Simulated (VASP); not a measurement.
# MnS (P6_3mc) in VASP: single point with PBEsol+U

Aim: the single point of MnS with PBEsol+U.

Everything below comes from runs of VASP 6.6.1. Logs are shortened: lines on timing, memory, paths and dates and some standing lists are left out, and cuts for length are marked.

## 1. The cell of the first run

It takes space group P6_3mc (No. 186, hexagonal). The conventional cell has a = 3.976 Å, b = 3.976 Å, c = 6.432 Å, α = 90.00°, β = 90.00°, γ = 120.00°. Mn (site symmetry 3m) has 4 S at 2.41 to 2.48 Å within 3.2 Å. S (site symmetry 3m) has 4 Mn at 2.41 to 2.48 Å within 3.2 Å.

## 2. Single point, PBEsol+U

Contents of INCAR:

```
PREC = Accurate ; ENCUT = 500
EDIFF = 1E-6 ; ISMEAR = -1
SIGMA = 0.03 ; LREAL = False
LASPH = True ; NELM = 200
ALGO = Normal ; ISIF = 2
LWAVE = False ; LCHARG = True
LMAXMIX = 4 ; LDAU = True
LDAUTYPE = 2 ; LDAUL = 2 -1
LDAUU = 6.1 0 ; LDAUJ = 0 0
LDAUPRINT = 1 ; GGA = PS
LELF = True ; LVHAR = True
NBANDS = 48 ; GGA_COMPAT = False
```

Contents of KPOINTS:

```
regular mesh
0
Gamma
  6 3 3
```

Contents of POSCAR:

```
MnS
1.0
    3.9760013000      0.0000000000      0.0000000000
   -3.9760013000      6.8866362600      0.0000000000
    0.0000000000      0.0000000000      6.4320000000
Mn S
4 4
Direct
    0.3333333300      0.3333333300      0.0000000000
    0.3333333300      0.8333333300      0.0000000000
    0.6666666700      0.1666666700      0.5000000000
    0.6666666700      0.6666666700      0.5000000000
    0.3333333300      0.3333333300      0.3850000000
    0.3333333300      0.8333333300      0.3850000000
    0.6666666700      0.1666666700      0.8850000000
    0.6666666700      0.6666666700      0.8850000000
```

Potentials or basis: VASP PAW PBE potentials, release 64 (Mn_pv, S).

On the command line:

```
$ cat potpaw_PBE.64/Mn_pv/POTCAR potpaw_PBE.64/S/POTCAR > POTCAR
$ mpirun -np 1 vasp_std > vasp.out
```

OUTCAR:

```text
PREC = Accurate
   ENCUT = 500
   EDIFF = 1E-6
   ISMEAR = -1
   LREAL = False
   LASPH = True
   NELM = 200
   ISIF = 2
   GGA = PS

 ion  position               nearest neighbor table
   1  0.333  0.333  0.000-   7 2.41   7 2.41   8 2.41   5 2.48
   2  0.333  0.833  0.000-   8 2.41   8 2.41   7 2.41   6 2.48
   3  0.667  0.167  0.500-   5 2.41   5 2.41   6 2.41   7 2.48
   4  0.667  0.667  0.500-   6 2.41   6 2.41   5 2.41   8 2.48
   5  0.333  0.333  0.385-   3 2.41   3 2.41   4 2.41   1 2.48
   6  0.333  0.833  0.385-   4 2.41   4 2.41   3 2.41   2 2.48
   7  0.667  0.167  0.885-   1 2.41   1 2.41   2 2.41   3 2.48
   8  0.667  0.667  0.885-   2 2.41   2 2.41   1 2.41   4 2.48

  LATTYP: Found a simple orthorhombic cell.
 ALAT       =     3.9760013000
 B/A-ratio  =     1.6177057085
 C/A-ratio  =     1.7320508069

  Lattice vectors:

 A1 = (  -3.9760013000,   0.0000000000,   0.0000000000)
 A2 = (   0.0000000000,   0.0000000000,   6.4320000000)
 A3 = (   0.0000000000,   6.8866362600,   0.0000000000)

Analysis of symmetry for initial positions (statically):
=====================================================================
 Subroutine PRICEL returns following result:

  LATTYP: Found a hexagonal cell.
 ALAT       =     3.9760013000
 C/A-ratio  =     1.6177057085

  Lattice vectors:

 A1 = (   3.9760013000,   0.0000000000,   0.0000000000)
 A2 = (  -1.9880006500,   3.4433181300,   0.0000000000)
 A3 = (   0.0000000000,   0.0000000000,   6.4320000000)

   2 primitive cells build up your supercell.

 Routine SETGRP: Setting up the symmetry group for a
 simple orthorhombic supercell.

 Subroutine GETGRP returns: Found  4 space group operations
 (whereof  2 operations were pure point group operations)
 out of a pool of  8 trial point group operations.

The static configuration has the point symmetry C_1h.
 The point group associated with its full space group is C_2v.

Analysis of symmetry for dynamics (positions and initial velocities):
=====================================================================
 Subroutine PRICEL returns following result:

  LATTYP: Found a hexagonal cell.
 ALAT       =     3.9760013000
 C/A-ratio  =     1.6177057085

  Lattice vectors:

 A1 = (   3.9760013000,   0.0000000000,   0.0000000000)
 A2 = (  -1.9880006500,   3.4433181300,   0.0000000000)
 A3 = (   0.0000000000,   0.0000000000,   6.4320000000)

   2 primitive cells build up your supercell.

 Routine SETGRP: Setting up the symmetry group for a
 simple orthorhombic supercell.

 Subroutine GETGRP returns: Found  4 space group operations
 (whereof  2 operations were pure point group operations)
 out of a pool of  8 trial point group operations.

The dynamic configuration has the point symmetry C_1h.
 The point group associated with its full space group is C_2v.

 Subroutine INISYM returns: Found  4 space group operations
 (whereof  2 operations are pure point group operations),
 and found     2 'primitive' translations

----------------------------------------------------------------------------------------

                                     Primitive cell

  volume of cell :      88.0582

  direct lattice vectors                    reciprocal lattice vectors
     3.976001300  0.000000000  0.000000000     0.251508972  0.145208773  0.000000000
[... 50 lines left out ...]
  0.500000 -0.000000  0.000000      1.000000
  0.000000  0.333333  0.000000      2.000000
  0.166667  0.333333  0.000000      2.000000
[... 8 lines left out ...]
  0.500000  0.333333  0.333333      4.000000
 -0.333333  0.333333  0.333333      4.000000
   k-points           NKPTS =     16   k-points in BZ     NKDIM =     16   number of bands    NBANDS=     48
   number of dos      NEDOS =    301   number of ions     NIONS =      8
   total plane-waves  NPLWV =  86400
   dimension x,y,z NGX =    30 NGY =   60 NGZ =   48
   dimension x,y,z NGXF=    60 NGYF=  120 NGZF=   96
   ions per type =               4   4
   NGX,Y,Z   is equivalent  to a cutoff of  12.54, 12.54, 12.41 a.u.
   NGXF,Y,Z  is equivalent  to a cutoff of  25.09, 25.09, 24.81 a.u.
 SYSTEM =  unknown system
   PREC   = accura    normal or accurate (medium, high low for compatibility)
   ISTART =      0    job   : 0-new  1-cont  2-samecut
   ICHARG =      2    charge: 1-file 2-atom 10-const
   ISPIN  =      1    spin polarized calculation?
   LNONCOLLINEAR =      F non collinear calculations
   LSORBIT =      F    spin-orbit coupling
   LASPH  =      T    aspherical Exc in radial PAW
   ENCUT  =  500.0 eV  36.75 Ry    6.06 a.u.   7.25 14.50 11.73*2*pi/ulx,y,z
   NELM   =    200;   NELMIN=  2; NELMDL= -5     # of ELM steps
   EDIFF  = 0.1E-05   stopping-criterion for ELM
   LREAL  =      F    real-space projection
   EDIFFG = 0.1E-04   stopping-criterion for IOM
   NSW    =      0    number of steps for IOM
   IBRION =     -1    ionic relax: 0-MD 1-quasi-New 2-CG
   NFREE  =      0    steps in history (QN), initial steepest desc. (CG)
   ISIF   =      2    stress and relaxation
   ISYM   =      2    0-nonsym 1-usesym 2-fastsym
   POTIM  = 0.5000    time-step for ionic-motion
   TEBEG  =    0.0;   TEEND  =   0.0 temperature during run
   PSTRESS=    0.0 pullay stress
   NELECT =      76.0000    total number of electrons
   NUPDOWN=      -1.0000    fix difference up-down
   EMIN   =  10.00;   EMAX   =-10.00  energy-range for DOS
   EFERMI =   0.00;   METHOD = LEGACY
   ISMEAR =    -1;   SIGMA  =   0.03  broadening in eV -4-tet -1-fermi 0-gaus
   EFERMI_NEDOS =   21; number of points for ismear=-14 and -15
   IALGO  =     38    algorithm
   IMIX   =      4    mixing-type and parameters
     AMIX     =   0.40;   BMIX     =  1.00
     AMIX_MAG =   1.60;   BMIX_MAG =  1.00
  volume/ion in A,a.u.               =      22.01       148.56
  Fermi-wavevector in a.u.,A,eV,Ry     =   1.237123  2.337823 20.823345  1.530473
  Thomas-Fermi vector in A             =   2.371703
   LORBIT       =      0    0 simple, 1 ext, 2 COOP (PROOUT), +10 PAW based schemes
 LDA+U is selected, type is set to LDAUTYPE =  2
   angular momentum for each species LDAUL =     2   -1
   U (eV)           for each species LDAUU =   6.1  0.0
   J (eV)           for each species LDAUJ =   0.0  0.0
   GGA     = PS    functional components
   LHFCALC =     F    Hartree Fock is set to
   AEXX    =    0.0000 exact exchange contribution
   IVDW    =     0    specifies the selected vdW correction
   LEPSILON=     F    determine dielectric tensor
   LRPA    =     F    only Hartree local field effects (RPA)
 non-spin polarized calculation
  energy-cutoff  :      500.00
  volume of cell :      176.12
 maximum number of plane-waves:      4513
 NGX is ok and might be reduce to    30

atom =   1  type =  1  l = 2

 onsite density matrix

spin component  1
[... 116 lines left out ...]
  o =  0.0927  v =  0.0000  0.0000  1.0000  0.0000  0.0000  0.0000  0.0000  0.0000  0.0000  0.0000      0.0000  0.0000  0.0000  0.0000  0.0000  0.0000  0.0000  0.0000  0.0000  0.0000
  o =  0.0927  v =  0.0000  0.0000  0.0000  0.0000  0.0000  0.0000  0.0000  1.0000  0.0000  0.0000      0.0000  0.0000  0.0000  0.0000  0.0000  0.0000  0.0000  0.0000  0.0000  0.0000
  o =  0.3043  v =  0.0000  0.4656 -0.0000  0.0000 -0.8850  0.0000  0.0000  0.0000  0.0000  0.0000      0.0000  0.0000  0.0000  0.0000  0.0000  0.0000  0.0000  0.0000  0.0000  0.0000
  o =  0.3043  v =  0.0000  0.0000  0.0000  0.0000  0.0000  0.0000  0.4656 -0.0000  0.0000 -0.8850      0.0000  0.0000  0.0000  0.0000  0.0000  0.0000  0.0000  0.0000  0.0000  0.0000
  o =  0.3043  v =  0.0000  0.0000  0.0000  0.0000  0.0000 -0.8850  0.0000  0.0000  0.4657 -0.0000      0.0000  0.0000  0.0000  0.0000  0.0000  0.0000  0.0000  0.0000  0.0000  0.0000
  o =  0.3043  v = -0.8850  0.0000  0.0000  0.4657 -0.0000  0.0000  0.0000  0.0000  0.0000  0.0000      0.0000  0.0000  0.0000  0.0000  0.0000  0.0000  0.0000  0.0000  0.0000  0.0000
  o =  0.9103  v =  0.4657  0.0000  0.0000  0.8850 -0.0000  0.0000  0.0000  0.0000  0.0000  0.0000      0.0000  0.0000  0.0000  0.0000  0.0000  0.0000  0.0000  0.0000  0.0000  0.0000
  o =  0.9103  v =  0.0000  0.0000  0.0000  0.0000  0.0000  0.4657  0.0000  0.0000  0.8850 -0.0000      0.0000  0.0000  0.0000  0.0000  0.0000  0.0000  0.0000  0.0000  0.0000  0.0000
  o =  0.9103  v =  0.0000 -0.8850  0.0000  0.0000 -0.4656  0.0000  0.0000  0.0000  0.0000  0.0000      0.0000  0.0000  0.0000  0.0000  0.0000  0.0000  0.0000  0.0000  0.0000  0.0000
  o =  0.9103  v =  0.0000  0.0000  0.0000  0.0000  0.0000  0.0000 -0.8850  0.0000  0.0000 -0.4656      0.0000  0.0000  0.0000  0.0000  0.0000  0.0000  0.0000  0.0000  0.0000  0.0000

 number of electron      75.9999976 magnetization

 Free energy of the ion-electron system (eV)
  ---------------------------------------------------
  ext. energy  EPLUGINS =         0.00000000
  ---------------------------------------------------
  free energy    TOTEN  =       -31.43846969 eV

  energy without entropy =      -31.42659923  energy(sigma->0) =      -31.43253446

 E-fermi :   4.1754     XC(G=0):  -9.5548

 val. band max:        4.1344821232   @ k =   0.0000   0.0000   0.0000
 cond. band min:       4.2363763717   @ k =   0.3333   0.0000   0.3333
 fundamental gap:      0.1018942485
 Fermi energy:         4.1754021480

 k-point     1 :       0.0000    0.0000    0.0000
  band No.  band energies     occupation
      1     -44.1433      2.00000
      2     -44.1428      2.00000
      3     -44.1412      2.00000
      4     -44.1405      2.00000
      5     -44.1404      2.00000
      6     -44.1404      2.00000
[... 805 lines left out ...]
     47       5.7635      0.00000
     48       6.2794      0.00000

------------------------ aborting loop because EDIFF is reached ----------------------------------------

  FORCE on cell =-STRESS in cart. coord.  units (eV):
  Direction    XX          YY          ZZ          XY          YZ          ZX
  --------------------------------------------------------------------------------------
  -------------------------------------------------------------------------------------
  Total      -16.7030224    -16.7024172    -11.3994314      0.0000000      0.0000000      0.0000000
  in kB     -151.9518346   -151.9463292   -103.7036576      0.0000000      0.0000000      0.0000000
  external PRESSURE =    -135.8672738 kB  Pullay stress =       0.0000000 kB

 VOLUME and BASIS-vectors are now :
 -----------------------------------------------------------------------------
  energy-cutoff  :      500.00
  volume of cell :      176.12
      direct lattice vectors                 reciprocal lattice vectors
     3.976001300  0.000000000  0.000000000     0.251508972  0.145208773  0.000000000
    -3.976001300  6.886636260  0.000000000     0.000000000  0.145208773  0.000000000
     0.000000000  0.000000000  6.432000000     0.000000000  0.000000000  0.155472637

 POSITION                                       TOTAL-FORCE (eV/Angst)
 -----------------------------------------------------------------------------------
      0.00000      2.29555      0.00000        -0.000000     -0.000061     -0.314440
     -1.98800      5.73886      0.00000        -0.000000     -0.000061     -0.314440
      1.98800      1.14777      3.21600         0.000000      0.000061     -0.314440
      0.00000      4.59109      3.21600         0.000000      0.000061     -0.314440
      0.00000      2.29555      2.47632        -0.000000     -0.000074      0.314440
     -1.98800      5.73886      2.47632        -0.000000     -0.000074      0.314440
      1.98800      1.14777      5.69232         0.000000      0.000074      0.314440
      0.00000      4.59109      5.69232         0.000000      0.000074      0.314440
 -----------------------------------------------------------------------------------
    total drift:                               -0.000001     -0.000001      0.000064

  FREE ENERGIE OF THE ION-ELECTRON SYSTEM (eV)
  ---------------------------------------------------
  free  energy   TOTEN  =       -31.4384696891 eV

  energy  without entropy=      -31.4265992297  energy(sigma->0) =      -31.43253446
```

Wall time 5.9 min (1 thread of Intel Xeon 8481C, shared host); peak memory 0.33 GiB.

Results:

```yaml
Free_energy: -31.4385 eV
Pressure: -13.6 GPa
Largest_force: 0.314 eV/Å
Band_gap_on_the_k_mesh: zero (bands 38 and 39 overlap by 0.73 eV)
```

Forces in eV/Å, atoms in the order of the input:
```
Mn   0.000  0.000 -0.314
Mn   0.000  0.000 -0.314
Mn   0.000  0.000 -0.314
Mn   0.000  0.000 -0.314
S    0.000  0.000  0.314
S    0.000  0.000  0.314
S    0.000  0.000  0.314
S    0.000  0.000  0.314
```

Stress tensor (GPa, compression positive):
```
-15.20   0.00   0.00
  0.00 -15.19   0.00
  0.00   0.00 -10.37
```

Levels at points of the mesh, in eV from the Fermi level:
| k point | band 34 | band 35 | band 36 | band 37 | band 38 | band 39 | band 40 | band 41 | band 42 | band 43 |
| --- | --- | --- | --- | --- | --- | --- | --- | --- | --- | --- |
| (0.00, 0.00, 0.00) | -2.70 | -2.37 | -2.08 | -0.23 | -0.04 | 0.39 | 1.10 | 1.13 | 1.16 | 1.34 |
| (0.50, 0.00, 0.00) | -2.37 | -2.08 | -2.08 | -0.23 | -0.23 | -0.04 | -0.04 | 0.39 | 0.39 | 1.10 |

Eigenvalues of the final occupation matrices:
| site | spin | trace | eigenvalues |
| --- | --- | --- | --- |
| site 1 d | 1 | 2.52 | 0.09 0.30 0.30 0.91 0.91 |
| site 1 d | 2 | 2.52 | 0.09 0.30 0.30 0.91 0.91 |
| site 2 d | 1 | 2.52 | 0.09 0.30 0.30 0.91 0.91 |
| site 2 d | 2 | 2.52 | 0.09 0.30 0.30 0.91 0.91 |
| site 3 d | 1 | 2.52 | 0.09 0.30 0.30 0.91 0.91 |
| site 3 d | 2 | 2.52 | 0.09 0.30 0.30 0.91 0.91 |
| site 4 d | 1 | 2.52 | 0.09 0.30 0.30 0.91 0.91 |
| site 4 d | 2 | 2.52 | 0.09 0.30 0.30 0.91 0.91 |

Caveat: the cell stands under tension; the PAW data sets were made with another functional, which shifts forces and pressure a little; the run has no spin polarisation; U without spin polarisation on a metal has little footing. Spin polarisation is off, so any magnetic state and its effect on volume and gap are missing.

The gap in the log of VASP goes by the Fermi energy; the results here count the filled bands.